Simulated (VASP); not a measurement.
# Mg5NiS6 in VASP: a series of runs, part 2 of 3

VASP 6.6.1. The steps go on from the part before.

### 3 Single point, PBE

INCAR

```
SYSTEM = Mg5NiS6
PREC     = Accurate       ! precision mode
ENCUT    = 520            ! plane-wave cutoff, eV
EDIFF    = 1E-7           ! SCF threshold, eV
ISMEAR   = 0              ! smearing method
SIGMA    = 0.2            ! smearing width, eV
LREAL    = .FALSE.        ! projectors in reciprocal space
LASPH    = .TRUE.         ! aspherical terms in the spheres
NELM     = 100            ! most SCF steps
ALGO     = Normal         ! electronic algorithm
ISIF     = 2              ! what is computed and relaxed
LWAVE    = .FALSE.        ! write WAVECAR
LCHARG   = .FALSE.        ! write CHGCAR
GGA      = PE             ! functional
NBANDS   = 40             ! bands
```

KPOINTS

```
Automatic mesh
0
G
  6 6 2
  0 0 0
```

POSCAR

```
Mg5NiS6
1.0
    3.6573029000      0.0000000000      0.0000000000
    0.0000000000      3.6573029000      0.0000000000
    0.0000000000      0.0000000000     15.3485626000
Mg Ni S
5 1 6
Direct
    0.0000000000      0.0000000000      0.6593200000
    0.5000000000      0.5000000000      0.8276610000
    0.0000000000      0.0000000000      0.0000000000
    0.5000000000      0.5000000000      0.1723390000
    0.0000000000      0.0000000000      0.3406800000
    0.5000000000      0.5000000000      0.5000000000
    0.0000000000      0.0000000000      0.8289310000
    0.5000000000      0.5000000000      0.0000000000
    0.0000000000      0.0000000000      0.1710690000
    0.5000000000      0.5000000000      0.3466370000
    0.0000000000      0.0000000000      0.5000000000
    0.5000000000      0.5000000000      0.6533630000
```

Potentials or basis: VASP PAW PBE potentials, release 64 (Mg, Ni, S).

The run is started by

```sh
$ cat potpaw_PBE.64/Mg/POTCAR potpaw_PBE.64/Ni/POTCAR potpaw_PBE.64/S/POTCAR > POTCAR
$ mpirun -np 1 vasp_std > vasp.out
```

OUTCAR:

```text
SYSTEM = Mg5NiS6
   PREC = Accurate
   ENCUT = 520
   EDIFF = 1E-7
   ISMEAR = 0
   LREAL = .FALSE.
   LASPH = .TRUE.
   NELM = 100
   ISIF = 2
   GGA = PE

 ion  position               nearest neighbor table
   1  0.000  0.000  0.659-  11 2.45  12 2.59  12 2.59  12 2.59  12 2.59   7 2.60   2 3.66   2 3.66
                             2 3.66   2 3.66
   2  0.500  0.500  0.828-   7 2.59   7 2.59   7 2.59   7 2.59   8 2.65  12 2.68   1 3.66   1 3.66
                             1 3.66   1 3.66
   3  0.000  0.000  0.000-   8 2.59   8 2.59   8 2.59   8 2.59   9 2.63   7 2.63
   4  0.500  0.500  0.172-   9 2.59   9 2.59   9 2.59   9 2.59   8 2.65  10 2.68   5 3.66   5 3.66
                             5 3.66   5 3.66
   5  0.000  0.000  0.341-  11 2.45  10 2.59  10 2.59  10 2.59  10 2.59   9 2.60   4 3.66   4 3.66
                             4 3.66   4 3.66
   6  0.500  0.500  0.500-  10 2.35  12 2.35  11 2.59  11 2.59  11 2.59  11 2.59
   7  0.000  0.000  0.829-   2 2.59   2 2.59   2 2.59   2 2.59   1 2.60   3 2.63
   8  0.500  0.500  0.000-   3 2.59   3 2.59   3 2.59   3 2.59   4 2.65   2 2.65
   9  0.000  0.000  0.171-   4 2.59   4 2.59   4 2.59   4 2.59   5 2.60   3 2.63
  10  0.500  0.500  0.347-   6 2.35   5 2.59   5 2.59   5 2.59   5 2.59   4 2.68
  11  0.000  0.000  0.500-   1 2.45   5 2.45   6 2.59   6 2.59   6 2.59   6 2.59
  12  0.500  0.500  0.653-   6 2.35   1 2.59   1 2.59   1 2.59   1 2.59   2 2.68

  LATTYP: Found a simple tetragonal cell.
 ALAT       =     3.6573029000
 C/A-ratio  =     4.1966889316

  Lattice vectors:

 A1 = (   3.6573029000,   0.0000000000,   0.0000000000)
 A2 = (   0.0000000000,   3.6573029000,   0.0000000000)
 A3 = (   0.0000000000,   0.0000000000,  15.3485626000)

Analysis of symmetry for initial positions (statically):
=====================================================================
 Subroutine PRICEL returns:
 Original cell was already a primitive cell.

 Routine SETGRP: Setting up the symmetry group for a
 simple tetragonal supercell.

 Subroutine GETGRP returns: Found 16 space group operations
 (whereof 16 operations were pure point group operations)
 out of a pool of 16 trial point group operations.

The static configuration has the point symmetry D_4h.

Analysis of symmetry for dynamics (positions and initial velocities):
=====================================================================
 Subroutine PRICEL returns:
 Original cell was already a primitive cell.

 Routine SETGRP: Setting up the symmetry group for a
 simple tetragonal supercell.

 Subroutine GETGRP returns: Found 16 space group operations
 (whereof 16 operations were pure point group operations)
 out of a pool of 16 trial point group operations.

The dynamic configuration has the point symmetry D_4h.

 Subroutine INISYM returns: Found 16 space group operations
 (whereof 16 operations are pure point group operations),
 and found     1 'primitive' translations

----------------------------------------------------------------------------------------

                                     Primitive cell

  volume of cell :     205.3003

  direct lattice vectors                    reciprocal lattice vectors
     3.657302900  0.000000000  0.000000000     0.273425534  0.000000000  0.000000000
     0.000000000  3.657302900  0.000000000     0.000000000  0.273425534  0.000000000
     0.000000000  0.000000000 15.348562600     0.000000000  0.000000000  0.065152681

  length of vectors
[... 86 lines left out ...]
   NGXF,Y,Z  is equivalent  to a cutoff of  25.46, 25.46, 26.00 a.u.
 SYSTEM =  Mg5NiS6
   PREC   = accura    normal or accurate (medium, high low for compatibility)
   ISTART =      0    job   : 0-new  1-cont  2-samecut
   ICHARG =      2    charge: 1-file 2-atom 10-const
   ISPIN  =      1    spin polarized calculation?
   LNONCOLLINEAR =      F non collinear calculations
   LSORBIT =      F    spin-orbit coupling
   LASPH  =      T    aspherical Exc in radial PAW
   ENCUT  =  520.0 eV  38.22 Ry    6.18 a.u.   6.80  6.80 28.54*2*pi/ulx,y,z
   NELM   =    100;   NELMIN=  2; NELMDL= -5     # of ELM steps
   EDIFF  = 0.1E-06   stopping-criterion for ELM
   LREAL  =      F    real-space projection
   EDIFFG = 0.1E-05   stopping-criterion for IOM
   NSW    =      0    number of steps for IOM
   IBRION =     -1    ionic relax: 0-MD 1-quasi-New 2-CG
   NFREE  =      0    steps in history (QN), initial steepest desc. (CG)
   ISIF   =      2    stress and relaxation
   ISYM   =      2    0-nonsym 1-usesym 2-fastsym
   POTIM  = 0.5000    time-step for ionic-motion
   TEBEG  =    0.0;   TEEND  =   0.0 temperature during run
   PSTRESS=    0.0 pullay stress
   NELECT =      56.0000    total number of electrons
   NUPDOWN=      -1.0000    fix difference up-down
   EMIN   =  10.00;   EMAX   =-10.00  energy-range for DOS
   EFERMI =   0.00;   METHOD = LEGACY
   ISMEAR =     0;   SIGMA  =   0.20  broadening in eV -4-tet -1-fermi 0-gaus
   EFERMI_NEDOS =   21; number of points for ismear=-14 and -15
   IALGO  =     38    algorithm
   IMIX   =      4    mixing-type and parameters
     AMIX     =   0.40;   BMIX     =  1.00
     AMIX_MAG =   1.60;   BMIX_MAG =  1.00
  volume/ion in A,a.u.               =      17.11       115.45
  Fermi-wavevector in a.u.,A,eV,Ry     =   1.061714  2.006349 15.336993  1.127237
  Thomas-Fermi vector in A             =   2.197140
   LORBIT       =      0    0 simple, 1 ext, 2 COOP (PROOUT), +10 PAW based schemes
   GGA     = PE    functional components
   LHFCALC =     F    Hartree Fock is set to
   AEXX    =    0.0000 exact exchange contribution
   IVDW    =     0    specifies the selected vdW correction
   LEPSILON=     F    determine dielectric tensor
   LRPA    =     F    only Hartree local field effects (RPA)
 non-spin polarized calculation
 Gauss-broadening in eV      SIGMA  =   0.20
  energy-cutoff  :      520.00
  volume of cell :      205.30
 maximum number of plane-waves:      5588
 NGX is ok and might be reduce to    28
   NGX = 13   NGY = 13   NGZ = 57

 number of electron      56.0000011 magnetization

 Free energy of the ion-electron system (eV)
  ---------------------------------------------------
  ext. energy  EPLUGINS =         0.00000000
  ---------------------------------------------------
  free energy    TOTEN  =       -51.98916795 eV

  energy without entropy =      -51.95649981  energy(sigma->0) =      -51.97283388

 E-fermi :   5.5182     XC(G=0):  -9.9347

 val. band max:        5.5001744545   @ k =   0.1667   0.0000   0.5000
 cond. band min:       5.5823530285   @ k =   0.3333   0.3333   0.5000
 fundamental gap:      0.0821785740
 Fermi energy:         5.5181746969

 k-point     1 :       0.0000    0.0000    0.0000
  band No.  band energies     occupation
      1      -8.7841      2.00000
      2      -8.4140      2.00000
      3      -8.4011      2.00000
      4      -7.6039      2.00000
      5      -7.5287      2.00000
      6      -6.8611      2.00000
[... 849 lines left out ...]
     39       9.9834      0.00000
     40      12.1162      0.00000

------------------------ aborting loop because EDIFF is reached ----------------------------------------

  FORCE on cell =-STRESS in cart. coord.  units (eV):
  Direction    XX          YY          ZZ          XY          YZ          ZX
  --------------------------------------------------------------------------------------
  -------------------------------------------------------------------------------------
  Total       -0.3309987     -0.3309987     -0.1648053      0.0000000      0.0000000      0.0000000
  in kB       -2.5831365     -2.5831365     -1.2861517      0.0000000      0.0000000      0.0000000
  external PRESSURE =      -2.1508082 kB  Pullay stress =       0.0000000 kB

 VOLUME and BASIS-vectors are now :
 -----------------------------------------------------------------------------
  energy-cutoff  :      520.00
  volume of cell :      205.30
      direct lattice vectors                 reciprocal lattice vectors
     3.657302900  0.000000000  0.000000000     0.273425534  0.000000000  0.000000000
     0.000000000  3.657302900  0.000000000     0.000000000  0.273425534  0.000000000
     0.000000000  0.000000000 15.348562600     0.000000000  0.000000000  0.065152681

 POSITION                                       TOTAL-FORCE (eV/Angst)
 -----------------------------------------------------------------------------------
      0.00000      0.00000     10.11961         0.000000      0.000000      0.012310
      1.82865      1.82865     12.70341        -0.000000      0.000000     -0.001226
      0.00000      0.00000      0.00000         0.000000      0.000000      0.000000
      1.82865      1.82865      2.64516         0.000000     -0.000000      0.001226
      0.00000      0.00000      5.22895         0.000000      0.000000     -0.012310
      1.82865      1.82865      7.67428         0.000000      0.000000      0.000000
      0.00000      0.00000     12.72290         0.000000      0.000000     -0.002111
      1.82865      1.82865      0.00000         0.000000      0.000000      0.000000
      0.00000      0.00000      2.62566         0.000000      0.000000      0.002111
      1.82865      1.82865      5.32038        -0.000000     -0.000000     -0.042041
      0.00000      0.00000      7.67428         0.000000      0.000000      0.000000
      1.82865      1.82865     10.02818        -0.000000     -0.000000      0.042041
 -----------------------------------------------------------------------------------
    total drift:                                0.000000      0.000000      0.000000

  FREE ENERGIE OF THE ION-ELECTRON SYSTEM (eV)
  ---------------------------------------------------
  free  energy   TOTEN  =       -51.9891679506 eV

  energy  without entropy=      -51.9564998137  energy(sigma->0) =      -51.97283388
```

It took 7.3 min on 1 thread of Oxide Virtual Turin-like, shared host; peak memory 0.34 GiB.

Results:

```
Free energy            : -51.9892 eV
Pressure               : -0.2 GPa
Largest force          : 0.042 eV/Å
Band gap on the k mesh : zero (bands 28 and 29 overlap by 1.41 eV)
```

Forces on the atoms (eV/Å):
```
Mg   0.000  0.000  0.012
Mg   0.000  0.000 -0.001
Mg   0.000  0.000  0.000
Mg   0.000  0.000  0.001
Mg   0.000  0.000 -0.012
Ni   0.000  0.000  0.000
S    0.000  0.000 -0.002
S    0.000  0.000  0.000
S    0.000  0.000  0.002
S    0.000  0.000 -0.042
S    0.000  0.000  0.000
S    0.000  0.000  0.042
```

Caveat: the run has no spin polarisation.

(Continued in part 3 of 3.)
